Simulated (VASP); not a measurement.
# SnSe2 in VASP: single point with PBE+D3(BJ)

Aim: the single point of SnSe2 with PBE+D3(BJ).

Program: VASP 6.6.1. These are calculated values, not measurements. Logs are shortened: lines on timing, memory, paths and dates and some standing lists are left out, and cuts for length are marked.

## (1) The cell of the first run

The cell holds a sheet with vacuum, 3 atoms: a = 3.850 Å, b = 3.850 Å, c = 17.180 Å, α = 90.00°, β = 90.00°, γ = 120.00°.

## (2) Single point, PBE+D3(BJ)

File INCAR:

```
ALGO = Normal
DIPOL = 0.5 0.5 0.500
EDIFF = 1E-6
ENCUT = 400
GGA = PE
GGA_COMPAT = False
IDIPOL = 3
ISIF = 2
ISMEAR = 0
IVDW = 12
LASPH = True
LCHARG = True
LDIPOL = True
LELF = True
LREAL = False
LVACPOTAV = True
LVHAR = True
LWAVE = False
NBANDS = 20
NELM = 120
NELMDL = -8
PREC = Accurate
SIGMA = 0.03
```

File KPOINTS:

```
k-points
0
Gamma
  12 12 1
```

File POSCAR:

```
SnSe2
1.0
    3.8500000000      0.0000000000      0.0000000000
   -1.9250000000      3.3341978046      0.0000000000
    0.0000000000      0.0000000000     17.1800000000
Se Sn
2 1
Direct
    0.3333330000      0.6666670000      0.4074505239
    0.6666670000      0.3333330000      0.5925494761
    0.0000000000      0.0000000000      0.5000000000
```

Potentials or basis: VASP PAW PBE potentials, release 64 (Se, Sn_d).

Run with:

```sh
cat potpaw_PBE.64/Se/POTCAR potpaw_PBE.64/Sn_d/POTCAR > POTCAR
mpirun -np 1 vasp_std > vasp.out
```

OUTCAR:

```text
EDIFF = 1E-6
   ENCUT = 400
   GGA = PE
   ISIF = 2
   ISMEAR = 0
   IVDW = 12
   LASPH = True
   LREAL = False
   NELM = 120
   NELMDL = -8
   PREC = Accurate
 IVDW          = 12

 ion  position               nearest neighbor table
   1  0.333  0.667  0.407-   3 2.73   3 2.73   3 2.73
   2  0.667  0.333  0.593-   3 2.73   3 2.73   3 2.73
   3  0.000  0.000  0.500-   1 2.73   2 2.73   2 2.73   1 2.73   2 2.73   1 2.73

  LATTYP: Found a hexagonal cell.
 ALAT       =     3.8500000000
 C/A-ratio  =     4.4623376623

  Lattice vectors:

 A1 = (   3.8500000000,   0.0000000000,   0.0000000000)
 A2 = (  -1.9250000000,   3.3341978046,   0.0000000000)
 A3 = (   0.0000000000,   0.0000000000,  17.1800000000)

Analysis of symmetry for initial positions (statically):
=====================================================================
 Subroutine PRICEL returns:
 Original cell was already a primitive cell.

 Routine SETGRP: Setting up the symmetry group for a
 hexagonal supercell.

 Subroutine GETGRP returns: Found 12 space group operations
 (whereof 12 operations were pure point group operations)
 out of a pool of 24 trial point group operations.

The static configuration has the point symmetry D_3d.

Analysis of symmetry for dynamics (positions and initial velocities):
=====================================================================
 Subroutine PRICEL returns:
 Original cell was already a primitive cell.

 Routine SETGRP: Setting up the symmetry group for a
 hexagonal supercell.

 Subroutine GETGRP returns: Found 12 space group operations
 (whereof 12 operations were pure point group operations)
 out of a pool of 24 trial point group operations.

The dynamic configuration has the point symmetry D_3d.

 Subroutine INISYM returns: Found 12 space group operations
 (whereof 12 operations are pure point group operations),
 and found     1 'primitive' translations

----------------------------------------------------------------------------------------

                                     Primitive cell

  volume of cell :     220.5338

  direct lattice vectors                    reciprocal lattice vectors
     3.850000000  0.000000000  0.000000000     0.259740260  0.149961109  0.000000000
    -1.925000000  3.334197805  0.000000000     0.000000000  0.299922218  0.000000000
     0.000000000  0.000000000 17.180000000     0.000000000  0.000000000  0.058207218

  length of vectors
     3.850000000  3.850000000 17.180000000     0.299922218  0.299922218  0.058207218

  position of ions in fractional coordinates (direct lattice)
     0.333333000  0.666667000  0.407450524
     0.666667000  0.333333000  0.592549476
     0.000000000  0.000000000  0.500000000

  ion indices of the primitive-cell ions
   primitive index   ion index
                 1           1
                 2           2
                 3           3

----------------------------------------------------------------------------------------

 KPOINTS: k-points

Automatic generation of k-mesh.
 Grid dimensions read from file:
 generate k-points for:   12   12    1

 Generating k-lattice:

  Cartesian coordinates                     Fractional coordinates (reciprocal lattice)
     0.021645022  0.012496759  0.000000000     0.083333333  0.000000000  0.000000000
     0.000000000  0.024993518  0.000000000     0.000000000  0.083333333  0.000000000
     0.000000000  0.000000000  0.058207218     0.000000000  0.000000000  1.000000000

  Length of vectors
     0.024993518  0.024993518  0.058207218

  Shift w.r.t. Gamma in fractional coordinates (k-lattice)
     0.000000000  0.000000000  0.000000000

 Subroutine IBZKPT returns following result:
 ===========================================

 Found     19 irreducible k-points:

 Following reciprocal coordinates:
            Coordinates               Weight
  0.000000  0.000000  0.000000      1.000000
  0.083333 -0.000000  0.000000      6.000000
  0.166667 -0.000000  0.000000      6.000000
  0.250000  0.000000  0.000000      6.000000
  0.333333  0.000000  0.000000      6.000000
  0.416667 -0.000000  0.000000      6.000000
[... 11 lines left out ...]
  0.333333  0.250000  0.000000     12.000000
  0.333333  0.333333  0.000000      2.000000
   k-points           NKPTS =     19   k-points in BZ     NKDIM =     19   number of bands    NBANDS=     20
   number of dos      NEDOS =    301   number of ions     NIONS =      3
   total plane-waves  NPLWV =  87808
   dimension x,y,z NGX =    28 NGY =   28 NGZ =  112
   dimension x,y,z NGXF=    56 NGYF=   56 NGZF=  224
   ions per type =               2   1
   NGX,Y,Z   is equivalent  to a cutoff of  12.09, 12.09, 10.84 a.u.
   NGXF,Y,Z  is equivalent  to a cutoff of  24.18, 24.18, 21.68 a.u.
 SYSTEM =  unknown system
   PREC   = accura    normal or accurate (medium, high low for compatibility)
   ISTART =      0    job   : 0-new  1-cont  2-samecut
   ICHARG =      2    charge: 1-file 2-atom 10-const
   ISPIN  =      1    spin polarized calculation?
   LNONCOLLINEAR =      F non collinear calculations
   LSORBIT =      F    spin-orbit coupling
   LASPH  =      T    aspherical Exc in radial PAW
   ENCUT  =  400.0 eV  29.40 Ry    5.42 a.u.   6.28  6.28 28.02*2*pi/ulx,y,z
   NELM   =    120;   NELMIN=  2; NELMDL= -8     # of ELM steps
   EDIFF  = 0.1E-05   stopping-criterion for ELM
   LREAL  =      F    real-space projection
   EDIFFG = 0.1E-04   stopping-criterion for IOM
   NSW    =      0    number of steps for IOM
   IBRION =     -1    ionic relax: 0-MD 1-quasi-New 2-CG
   NFREE  =      0    steps in history (QN), initial steepest desc. (CG)
   ISIF   =      2    stress and relaxation
   ISYM   =      2    0-nonsym 1-usesym 2-fastsym
   POTIM  = 0.5000    time-step for ionic-motion
   TEBEG  =    0.0;   TEEND  =   0.0 temperature during run
   PSTRESS=    0.0 pullay stress
   NELECT =      26.0000    total number of electrons
   NUPDOWN=      -1.0000    fix difference up-down
   EMIN   =  10.00;   EMAX   =-10.00  energy-range for DOS
   EFERMI =   0.00;   METHOD = LEGACY
   ISMEAR =     0;   SIGMA  =   0.03  broadening in eV -4-tet -1-fermi 0-gaus
   EFERMI_NEDOS =   21; number of points for ismear=-14 and -15
   IALGO  =     38    algorithm
   IMIX   =      4    mixing-type and parameters
     AMIX     =   0.40;   BMIX     =  1.00
     AMIX_MAG =   1.60;   BMIX_MAG =  1.00
  volume/ion in A,a.u.               =      73.51       496.08
  Fermi-wavevector in a.u.,A,eV,Ry     =   0.802739  1.516956  8.767450  0.644389
  Thomas-Fermi vector in A             =   1.910473
   LORBIT       =      0    0 simple, 1 ext, 2 COOP (PROOUT), +10 PAW based schemes
   GGA     = PE    functional components
   LHFCALC =     F    Hartree Fock is set to
   AEXX    =    0.0000 exact exchange contribution
   IVDW    =    12    specifies the selected vdW correction
   LEPSILON=     F    determine dielectric tensor
   LRPA    =     F    only Hartree local field effects (RPA)
 non-spin polarized calculation
 Gauss-broadening in eV      SIGMA  =   0.03
  energy-cutoff  :      400.00
  volume of cell :      220.53
 maximum number of plane-waves:      4029
 NGX is ok and might be reduce to    28

 number of electron      26.0000024 magnetization

 dipolmoment           0.000000      0.000000     -0.000000 electrons x Angstroem

 Free energy of the ion-electron system (eV)
  ---------------------------------------------------
  ext. energy  EPLUGINS =         0.00000000
  ---------------------------------------------------
  free energy    TOTEN  =       -11.86068564 eV

  energy without entropy =      -11.86068564  energy(sigma->0) =      -11.86068564

 E-fermi :  -2.3401     XC(G=0):  -3.9609

 val. band max:       -2.5092379649   @ k =   0.1667  -0.0000   0.0000
 cond. band min:      -1.7015014896   @ k =   0.5000   0.0000   0.0000
 fundamental gap:      0.8077364753
 Fermi energy:        -2.3400762811

 k-point     1 :       0.0000    0.0000    0.0000
  band No.  band energies     occupation
      1     -23.6257      2.00000
      2     -23.6257      2.00000
      3     -23.5903      2.00000
      4     -23.5808      2.00000
      5     -23.5808      2.00000
      6     -15.9171      2.00000
[... 12 lines left out ...]
     19       3.2719      0.00000
     20       4.3569      0.00000

 k-point     2 :       0.0833   -0.0000    0.0000
  band No.  band energies     occupation
      1     -23.6281      2.00000
      2     -23.6233      2.00000
      3     -23.5886      2.00000
      4     -23.5825      2.00000
      5     -23.5807      2.00000
      6     -15.8523      2.00000
[... 12 lines left out ...]
     19       3.3268      0.00000
     20       4.5066      0.00000

 k-point     3 :       0.1667   -0.0000    0.0000
  band No.  band energies     occupation
      1     -23.6355      2.00000
      2     -23.6171      2.00000
      3     -23.5878      2.00000
      4     -23.5825      2.00000
      5     -23.5799      2.00000
      6     -15.6629      2.00000
[... 12 lines left out ...]
     19       3.6514      0.00000
     20       4.7811      0.00000

 k-point     4 :       0.2500    0.0000    0.0000
  band No.  band energies     occupation
      1     -23.6467      2.00000
      2     -23.6103      2.00000
      3     -23.5930      2.00000
      4     -23.5770      2.00000
      5     -23.5751      2.00000
      6     -15.3658      2.00000
[... 12 lines left out ...]
     19       4.2067      0.00000
     20       4.4737      0.00000

 k-point     5 :       0.3333    0.0000    0.0000
  band No.  band energies     occupation
      1     -23.6586      2.00000
      2     -23.6062      2.00000
      3     -23.5977      2.00000
      4     -23.5715      2.00000
      5     -23.5673      2.00000
      6     -14.9984      2.00000
[... 12 lines left out ...]
     19       4.4002      0.00000
     20       4.9576      0.00000

 k-point     6 :       0.4167   -0.0000    0.0000
  band No.  band energies     occupation
      1     -23.6676      2.00000
      2     -23.6047      2.00000
      3     -23.6010      2.00000
      4     -23.5659      2.00000
      5     -23.5616      2.00000
      6     -14.6370      2.00000
[... 12 lines left out ...]
     19       5.1128      0.00000
     20       5.6850      0.00000

 k-point     7 :       0.5000    0.0000    0.0000
  band No.  band energies     occupation
      1     -23.6710      2.00000
      2     -23.6044      2.00000
      3     -23.6021      2.00000
      4     -23.5635      2.00000
      5     -23.5595      2.00000
      6     -14.4506      2.00000
[... 12 lines left out ...]
     19       6.0201      0.00000
     20       6.0740      0.00000
[... 162 lines left out ...]
 k-point    15 :       0.3333    0.1667    0.0000
  band No.  band energies     occupation
      1     -23.6582      2.00000
      2     -23.6148      2.00000
      3     -23.5950      2.00000
      4     -23.5727      2.00000
      5     -23.5603      2.00000
      6     -14.5115      2.00000
[... 12 lines left out ...]
     19       5.3796      0.00000
     20       5.9220      0.00000

 k-point    16 :       0.4167    0.1667    0.0000
  band No.  band energies     occupation
      1     -23.6601      2.00000
      2     -23.6153      2.00000
      3     -23.5956      2.00000
      4     -23.5693      2.00000
      5     -23.5606      2.00000
      6     -14.3341      2.00000
[... 12 lines left out ...]
     19       6.2179      0.00000
     20       6.2409      0.00000

 k-point    17 :       0.2500    0.2500    0.0000
  band No.  band energies     occupation
      1     -23.6520      2.00000
      2     -23.6203      2.00000
      3     -23.5906      2.00000
      4     -23.5779      2.00000
      5     -23.5604      2.00000
      6     -14.5287      2.00000
[... 12 lines left out ...]
     19       4.9735      0.00000
     20       5.4287      0.00000

 k-point    18 :       0.3333    0.2500    0.0000
  band No.  band energies     occupation
      1     -23.6497      2.00000
      2     -23.6255      2.00000
      3     -23.5887      2.00000
      4     -23.5757      2.00000
      5     -23.5613      2.00000
      6     -14.2656      2.00000
[... 12 lines left out ...]
     19       5.9283      0.00000
     20       6.0692      0.00000

 k-point    19 :       0.3333    0.3333    0.0000
  band No.  band energies     occupation
      1     -23.6380      2.00000
      2     -23.6380      2.00000
      3     -23.5814      2.00000
      4     -23.5814      2.00000
      5     -23.5622      2.00000
      6     -14.0911      2.00000
[... 12 lines left out ...]
     19       6.1854      0.00000
     20       6.1872      0.00000

------------------------ aborting loop because EDIFF is reached ----------------------------------------

 Edisp (eV)   -0.75050

 E8    (eV) :    -0.3496

  FORCE on cell =-STRESS in cart. coord.  units (eV):
  Direction    XX          YY          ZZ          XY          YZ          ZX
  --------------------------------------------------------------------------------------
  -------------------------------------------------------------------------------------
  Total      -0.37753    -0.37753     0.07453     0.00000     0.00000     0.00000
  in kB      -2.74276    -2.74276     0.54145     0.00000     0.00000     0.00000
  external pressure =       -1.65 kB  Pullay stress =        0.00 kB

 VOLUME and BASIS-vectors are now :
 -----------------------------------------------------------------------------
  energy-cutoff  :      400.00
  volume of cell :      220.53
      direct lattice vectors                 reciprocal lattice vectors
     3.850000000  0.000000000  0.000000000     0.259740260  0.149961109  0.000000000
    -1.925000000  3.334197805  0.000000000     0.000000000  0.299922218  0.000000000
     0.000000000  0.000000000 17.180000000     0.000000000  0.000000000  0.058207218

 POSITION                                       TOTAL-FORCE (eV/Angst)
 -----------------------------------------------------------------------------------
     -0.00000      2.22280      7.00000        -0.000000      0.000000     -0.035861
      1.92500      1.11140     10.18000         0.000000     -0.000000      0.035861
      0.00000      0.00000      8.59000        -0.000000      0.000000      0.000000
 -----------------------------------------------------------------------------------
    total drift:                               -0.000000     -0.000000      0.000000

  FREE ENERGIE OF THE ION-ELECTRON SYSTEM (eV)
  ---------------------------------------------------
  free  energy   TOTEN  =       -12.6111839576 eV

  energy  without entropy=      -12.6111839576  energy(sigma->0) =      -12.61118396

 vacuum level on the upper side and lower side of the slab         3.530         3.530
```

Wall time 84 s (1 thread of Intel Xeon (Emerald Rapids), shared host); peak memory 0.3 GiB.

Results:

```yaml
Free_energy: -12.6112 eV
Largest_force: 0.036 eV/Å
Band_gap_on_the_k_mesh: 0.81 eV (least direct gap 1.12 eV)
Dispersion_energy_per_atom: -0.250 eV
```

Forces in eV/Å, atoms in the order of the input:
```
Se   0.000  0.000 -0.036
Se   0.000  0.000  0.036
Sn   0.000  0.000  0.000
```

Caveat: spin-orbit coupling is left out, which moves the levels of the heavy elements.
